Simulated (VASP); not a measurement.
Pt, 1 atom in the cell. It takes space group Fm-3m (No. 225, cubic). Conventional cell: a = 3.967 Å, b = 3.967 Å, c = 3.967 Å, α = 90.00°, β = 90.00°, γ = 90.00°. Within 3.7 Å of Pt (site symmetry m-3m) lie 12 Pt at 2.81 Å. 

```yaml
Program: VASP 6.6.1
Task: relaxation of cell and atoms
Functional: PBE
Potentials_or_basis: VASP PAW PBE potentials, release 64 (Pt)
Cutoff: 500 eV
k_mesh: 18 × 18 × 18
Occupations: gaussian, width 0.1 eV
Spin: no spin polarisation
Dipole_correction: no
Further_INCAR_settings: ALGO = Normal; EDIFF = 1e-07; IBRION = 2; EDIFFG = -0.002; NSW = 100; ISIF = 3
```

Potentials or basis: VASP PAW PBE potentials, release 64 (Pt).

The run is started by

```bash
$ cat potpaw_PBE.64/Pt/POTCAR > POTCAR
$ mpirun -np 1 vasp_std > vasp.out
```

Hardware: 1 thread of Intel Xeon 8481C, on a shared host.

Question: How long does it take, and how much memory?

Answer: It took 35 s on 1 thread of Intel Xeon 8481C, on a shared host, peak memory 0.15 GiB. Counts: scf iterations 22, k points 195, ion steps 3.
